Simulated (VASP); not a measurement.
# AlP (F-43m) in VASP: settings compared

The runs below take AlP through single point, with r2SCAN, r2SCAN+rVV10.

All numbers are computed with VASP 6.6.1; they aren't measurements. Logs are shortened: lines on timing, memory, paths and dates and some standing lists are left out, and cuts for length are marked.

### 1 The cell of the first run

Symmetry: F-43m, No. 216, cubic system. Conventional cell: a = 5.479 Å, b = 5.479 Å, c = 5.479 Å, α = 90.00°, β = 90.00°, γ = 90.00°. Al (site symmetry -43m) has 4 P at 2.37 Å within 3.1 Å. P (site symmetry -43m) has 4 Al at 2.37 Å within 3.1 Å.

### 2 Single point, r2SCAN

POSCAR reads:

```
AlP
1.0
    0.0000000000      2.7392572093      2.7392572093
    2.7392572093      0.0000000000      2.7392572093
    2.7392572093      2.7392572093      0.0000000000
Al P
1 1
Direct
    0.0000000000      0.0000000000      0.0000000000
    0.2500000000      0.2500000000      0.2500000000
```

INCAR.step1 reads:

```
SYSTEM = AlP
PREC     = Accurate       ! precision mode
ENCUT    = 550            ! plane-wave cutoff, eV
ISMEAR   = 1              ! smearing method
SIGMA    = 0.05           ! smearing width, eV
LREAL    = .False.        ! projectors in reciprocal space
LASPH    = .True.         ! aspherical terms in the spheres
NELM     = 120            ! most SCF steps
NBANDS   = 11             ! bands
GGA      = PE             ! functional
ALGO     = Normal         ! electronic algorithm
EDIFF    = 1E-5           ! SCF threshold, eV
LWAVE    = .True.         ! write WAVECAR
LCHARG   = .False.        ! write CHGCAR
GGA_COMPAT= .False.
```

INCAR.step2 reads:

```
SYSTEM = AlP
PREC     = Accurate       ! precision mode
ENCUT    = 550            ! plane-wave cutoff, eV
EDIFF    = 1E-6           ! SCF threshold, eV
ISMEAR   = 1              ! smearing method
SIGMA    = 0.05           ! smearing width, eV
LREAL    = .False.        ! projectors in reciprocal space
LASPH    = .True.         ! aspherical terms in the spheres
NELM     = 120            ! most SCF steps
ALGO     = Normal         ! electronic algorithm
ISIF     = 2              ! what is computed and relaxed
LWAVE    = .False.        ! write WAVECAR
LCHARG   = .True.         ! write CHGCAR
METAGGA  = R2SCAN         ! meta-GGA
LMIXTAU  = .True.       
LELF     = .True.         ! ELF
LVHAR    = .True.       
NBANDS   = 11             ! bands
ISTART   = 1            
GGA_COMPAT= .False.
```

KPOINTS reads:

```
Automatic mesh
0
Gamma
  6 6 6
  0 0 0
```

Potentials or basis: VASP PAW PBE potentials, release 64 (Al, P).

The run is started by

```
$ cat potpaw_PBE.64/Al/POTCAR potpaw_PBE.64/P/POTCAR > POTCAR
$ cp INCAR.step1 INCAR
$ mpirun -np 1 vasp_std > vasp.out
$ cp INCAR.step2 INCAR
$ mpirun -np 1 vasp_std > vasp.out
```

OUTCAR:

```text
SYSTEM = AlP
   PREC = Accurate
   ENCUT = 550
   EDIFF = 1E-6
   ISMEAR = 1
   LREAL = .False.
   LASPH = .True.
   NELM = 120
   ISIF = 2
   METAGGA = R2SCAN
   ISTART = 1

 ion  position               nearest neighbor table
   1  0.000  0.000  0.000-   2 2.37   2 2.37   2 2.37   2 2.37
   2  0.250  0.250  0.250-   1 2.37   1 2.37   1 2.37   1 2.37

  LATTYP: Found a face centered cubic cell.
 ALAT       =     5.4785144186

  Lattice vectors:

 A1 = (   0.0000000000,   2.7392572093,   2.7392572093)
 A2 = (   2.7392572093,   0.0000000000,   2.7392572093)
 A3 = (   2.7392572093,   2.7392572093,   0.0000000000)

Analysis of symmetry for initial positions (statically):
=====================================================================
 Subroutine PRICEL returns:
 Original cell was already a primitive cell.

 Routine SETGRP: Setting up the symmetry group for a
 face centered cubic supercell.

 Subroutine GETGRP returns: Found 24 space group operations
 (whereof 24 operations were pure point group operations)
 out of a pool of 48 trial point group operations.

The static configuration has the point symmetry T_d .

Analysis of symmetry for dynamics (positions and initial velocities):
=====================================================================
 Subroutine PRICEL returns:
 Original cell was already a primitive cell.

 Routine SETGRP: Setting up the symmetry group for a
 face centered cubic supercell.

 Subroutine GETGRP returns: Found 24 space group operations
 (whereof 24 operations were pure point group operations)
 out of a pool of 48 trial point group operations.

The dynamic configuration has the point symmetry T_d .

 Subroutine INISYM returns: Found 24 space group operations
 (whereof 24 operations are pure point group operations),
 and found     1 'primitive' translations

----------------------------------------------------------------------------------------

                                     Primitive cell

  volume of cell :      41.1082

  direct lattice vectors                    reciprocal lattice vectors
     0.000000000  2.739257209  2.739257209    -0.182531234  0.182531234  0.182531234
     2.739257209  0.000000000  2.739257209     0.182531234 -0.182531234  0.182531234
     2.739257209  2.739257209  0.000000000     0.182531234  0.182531234 -0.182531234

  length of vectors
     3.873894696  3.873894696  3.873894696     0.316153372  0.316153372  0.316153372

  position of ions in fractional coordinates (direct lattice)
     0.000000000  0.000000000  0.000000000
     0.250000000  0.250000000  0.250000000

  ion indices of the primitive-cell ions
   primitive index   ion index
                 1           1
                 2           2

----------------------------------------------------------------------------------------

 KPOINTS: Automatic mesh

Automatic generation of k-mesh.
 Grid dimensions read from file:
 generate k-points for:    6    6    6

 Generating k-lattice:

  Cartesian coordinates                     Fractional coordinates (reciprocal lattice)
    -0.030421872  0.030421872  0.030421872     0.166666667  0.000000000  0.000000000
     0.030421872 -0.030421872  0.030421872     0.000000000  0.166666667  0.000000000
     0.030421872  0.030421872 -0.030421872     0.000000000  0.000000000  0.166666667

  Length of vectors
     0.052692229  0.052692229  0.052692229

  Shift w.r.t. Gamma in fractional coordinates (k-lattice)
     0.000000000  0.000000000  0.000000000

 Subroutine IBZKPT returns following result:
 ===========================================

 Found     16 irreducible k-points:

 Following reciprocal coordinates:
            Coordinates               Weight
  0.000000  0.000000  0.000000      1.000000
  0.166667  0.000000  0.000000      8.000000
  0.333333  0.000000  0.000000      8.000000
  0.500000  0.000000  0.000000      4.000000
  0.166667  0.166667  0.000000      6.000000
  0.333333  0.166667  0.000000     24.000000
[... 8 lines left out ...]
 -0.333333  0.333333  0.166667     24.000000
 -0.333333  0.500000  0.166667     12.000000
   k-points           NKPTS =     16   k-points in BZ     NKDIM =     16   number of bands    NBANDS=     11
   number of dos      NEDOS =    301   number of ions     NIONS =      2
   total plane-waves  NPLWV =  27000
   dimension x,y,z NGX =    30 NGY =   30 NGZ =   30
   dimension x,y,z NGXF=    60 NGYF=   60 NGZF=   60
   ions per type =               1   1
   NGX,Y,Z   is equivalent  to a cutoff of  12.87, 12.87, 12.87 a.u.
   NGXF,Y,Z  is equivalent  to a cutoff of  25.75, 25.75, 25.75 a.u.
 SYSTEM =  AlP
   PREC   = accura    normal or accurate (medium, high low for compatibility)
   ISTART =      1    job   : 0-new  1-cont  2-samecut
   ICHARG =      0    charge: 1-file 2-atom 10-const
   ISPIN  =      1    spin polarized calculation?
   LNONCOLLINEAR =      F non collinear calculations
   LSORBIT =      F    spin-orbit coupling
   LASPH  =      T    aspherical Exc in radial PAW
   ENCUT  =  550.0 eV  40.42 Ry    6.36 a.u.   7.41  7.41  7.41*2*pi/ulx,y,z
   NELM   =    120;   NELMIN=  2; NELMDL=  0     # of ELM steps
   EDIFF  = 0.1E-05   stopping-criterion for ELM
   LREAL  =      F    real-space projection
   EDIFFG = 0.1E-04   stopping-criterion for IOM
   NSW    =      0    number of steps for IOM
   IBRION =     -1    ionic relax: 0-MD 1-quasi-New 2-CG
   NFREE  =      0    steps in history (QN), initial steepest desc. (CG)
   ISIF   =      2    stress and relaxation
   ISYM   =      2    0-nonsym 1-usesym 2-fastsym
   POTIM  = 0.5000    time-step for ionic-motion
   TEBEG  =    0.0;   TEEND  =   0.0 temperature during run
   PSTRESS=    0.0 pullay stress
   NELECT =       8.0000    total number of electrons
   NUPDOWN=      -1.0000    fix difference up-down
   EMIN   =  10.00;   EMAX   =-10.00  energy-range for DOS
   EFERMI =   0.00;   METHOD = LEGACY
   ISMEAR =     1;   SIGMA  =   0.05  broadening in eV -4-tet -1-fermi 0-gaus
   EFERMI_NEDOS =   21; number of points for ismear=-14 and -15
   IALGO  =     38    algorithm
   IMIX   =      4    mixing-type and parameters
     AMIX     =   0.40;   BMIX     =  1.00
     AMIX_MAG =   1.60;   BMIX_MAG =  1.00
  volume/ion in A,a.u.               =      20.55       138.71
  Fermi-wavevector in a.u.,A,eV,Ry     =   0.948700  1.792782 12.245662  0.900031
  Thomas-Fermi vector in A             =   2.076913
   LORBIT       =      0    0 simple, 1 ext, 2 COOP (PROOUT), +10 PAW based schemes
   METAGGA = R2SCAN    functional components
   LHFCALC =     F    Hartree Fock is set to
   AEXX    =    0.0000 exact exchange contribution
   IVDW    =     0    specifies the selected vdW correction
   LEPSILON=     F    determine dielectric tensor
   LRPA    =     F    only Hartree local field effects (RPA)
 non-spin polarized calculation
 Methfessel and Paxton  Order N= 1 SIGMA  =   0.05
  energy-cutoff  :      550.00
  volume of cell :       41.11
 maximum number of plane-waves:      1243
 NGX is ok and might be reduce to    30

 number of electron       7.9999999 magnetization

 Free energy of the ion-electron system (eV)
  ---------------------------------------------------
  ext. energy  EPLUGINS =         0.00000000
  ---------------------------------------------------
  free energy    TOTEN  =       -17.20315384 eV

  energy without entropy =      -17.20319410  energy(sigma->0) =      -17.20316726

 E-fermi :   4.3601     XC(G=0):  -9.5890

 val. band max:        4.3179948088   @ k =   0.0000   0.0000   0.0000
 cond. band min:       6.2442420234   @ k =   0.5000   0.5000   0.0000
 fundamental gap:      1.9262472146
 Fermi energy:         4.3600888583

 k-point     1 :       0.0000    0.0000    0.0000
  band No.  band energies     occupation
      1      -7.6116      2.00000
      2       4.3180      2.00000
      3       4.3180      2.00000
      4       4.3180      2.00000
      5       8.2273      0.00000
      6       9.2774      0.00000
      7       9.2774      0.00000
      8       9.2774      0.00000
      9      13.6149      0.00000
     10      13.6149      0.00000
     11      15.4353      0.00000

 k-point     2 :       0.1667    0.0000    0.0000
  band No.  band energies     occupation
      1      -7.2989      2.00000
      2       2.4490      2.00000
      3       4.0709      2.00000
      4       4.0709      2.00000
      5       8.4423      0.00000
      6       9.7284      0.00000
      7       9.7284      0.00000
      8      10.5143      0.00000
      9      12.9890      0.00000
     10      12.9890      0.00000
     11      15.9541      0.00000

 k-point     3 :       0.3333    0.0000    0.0000
  band No.  band energies     occupation
      1      -6.4881      2.00000
      2      -0.0858      2.00000
      3       3.6880      2.00000
      4       3.6880      2.00000
      5       7.8462      0.00000
      6       9.7757      0.00000
      7       9.7757      0.00000
      8      12.8894      0.00000
      9      13.9920      0.00000
     10      13.9920      0.00000
     11      15.4024      0.00000

 k-point     4 :       0.5000    0.0000    0.0000
  band No.  band energies     occupation
      1      -5.8914      2.00000
      2      -1.3091      2.00000
      3       3.5322      2.00000
      4       3.5322      2.00000
      5       7.6034      0.00000
      6       9.5358      0.00000
      7       9.5358      0.00000
      8      13.2350      0.00000
      9      16.4520      0.00000
     10      16.4520      0.00000
     11      16.9948      0.00000

 k-point     5 :       0.1667    0.1667    0.0000
  band No.  band energies     occupation
      1      -7.1933      2.00000
      2       2.6408      2.00000
      3       3.5598      2.00000
      4       3.5598      2.00000
      5       8.3078      0.00000
      6       9.5396      0.00000
      7      10.6306      0.00000
      8      10.6306      0.00000
      9      11.9546      0.00000
     10      14.1669      0.00000
     11      17.2593      0.00000
[... 99 lines left out ...]
 k-point    13 :       0.5000    0.5000    0.0000
  band No.  band energies     occupation
      1      -5.2116      2.00000
      2      -1.0802      2.00000
      3       2.1591      2.00000
      4       2.1591      2.00000
      5       6.2442      0.00000
      6       7.1641      0.00000
      7      16.2175      0.00000
      8      16.2175      0.00000
      9      17.0366      0.00000
     10      17.0366      0.00000
     11      17.2645      0.00000

 k-point    14 :       0.5000    0.3333    0.1667
  band No.  band energies     occupation
      1      -5.8472      2.00000
      2      -0.1693      2.00000
      3       1.6040      2.00000
      4       2.7042      2.00000
      5       8.5640      0.00000
      6       9.5975      0.00000
      7      10.3083      0.00000
      8      13.1111      0.00000
      9      14.2912      0.00000
     10      16.5671      0.00000
     11      18.4805      0.00000

 k-point    15 :      -0.3333    0.3333    0.1667
  band No.  band energies     occupation
      1      -5.3807      2.00000
      2      -0.7486      2.00000
      3       1.1424      2.00000
      4       2.3066      2.00000
      5       8.7553      0.00000
      6       9.7574      0.00000
      7      11.7308      0.00000
      8      12.5038      0.00000
      9      13.8452      0.00000
     10      17.0220      0.00000
     11      18.0018      0.00000

 k-point    16 :      -0.3333    0.5000    0.1667
  band No.  band energies     occupation
      1      -5.1754      2.00000
      2      -0.8008      2.00000
      3       1.3528      2.00000
      4       1.6169      2.00000
      5       8.0020      0.00000
      6       9.0524      0.00000
      7      12.5512      0.00000
      8      12.8879      0.00000
      9      16.3815      0.00000
     10      16.9422      0.00000
     11      18.4501      0.00000

------------------------ aborting loop because EDIFF is reached ----------------------------------------

  FORCE on cell =-STRESS in cart. coord.  units (eV):
  Direction    XX          YY          ZZ          XY          YZ          ZX
  --------------------------------------------------------------------------------------
  -------------------------------------------------------------------------------------
  Total       -0.0685105     -0.0685105     -0.0685105     -0.0000000     -0.0000000      0.0000000
  in kB       -2.6701731     -2.6701731     -2.6701731     -0.0000000     -0.0000000      0.0000000
  external PRESSURE =      -2.6701731 kB  Pullay stress =       0.0000000 kB

 VOLUME and BASIS-vectors are now :
 -----------------------------------------------------------------------------
  energy-cutoff  :      550.00
  volume of cell :       41.11
      direct lattice vectors                 reciprocal lattice vectors
     0.000000000  2.739257209  2.739257209    -0.182531234  0.182531234  0.182531234
     2.739257209  0.000000000  2.739257209     0.182531234 -0.182531234  0.182531234
     2.739257209  2.739257209  0.000000000     0.182531234  0.182531234 -0.182531234

 POSITION                                       TOTAL-FORCE (eV/Angst)
 -----------------------------------------------------------------------------------
      0.00000      0.00000      0.00000        -0.000000     -0.000000      0.000000
      1.36963      1.36963      1.36963         0.000000      0.000000      0.000000
 -----------------------------------------------------------------------------------
    total drift:                               -0.000000     -0.000000     -0.000000

  FREE ENERGIE OF THE ION-ELECTRON SYSTEM (eV)
  ---------------------------------------------------
  free  energy   TOTEN  =       -17.2031538387 eV

  energy  without entropy=      -17.2031941020  energy(sigma->0) =      -17.20316726
```

Wall time 38 s (1 thread of Intel Xeon Platinum 8259CL at 2.50GHz (Skylake/Cascade Lake), shared host); peak memory 0.16 GiB.

What came out:

* Free energy: -17.2032 eV
* Pressure: -0.3 GPa
* Band gap on the k mesh: 1.93 eV (least direct gap 3.91 eV)

Levels at points of the mesh, in eV from the valence-band top:
| k point | band 1 | band 2 | band 3 | band 4 | band 5 | band 6 | band 7 | band 8 |
| --- | --- | --- | --- | --- | --- | --- | --- | --- |
| (0.00, 0.00, 0.00) | -11.93 | 0.00 | 0.00 | 0.00 | 3.91 | 4.96 | 4.96 | 4.96 |
| (0.50, 0.00, 0.00) | -10.21 | -5.63 | -0.79 | -0.79 | 3.29 | 5.22 | 5.22 | 8.92 |
| (0.50, 0.50, 0.00) | -9.53 | -5.40 | -2.16 | -2.16 | 1.93 | 2.85 | 11.90 | 11.90 |

Caveat: the PAW data sets were made with another functional, which shifts forces and pressure a little.

(Continued in part 2 of 2.)
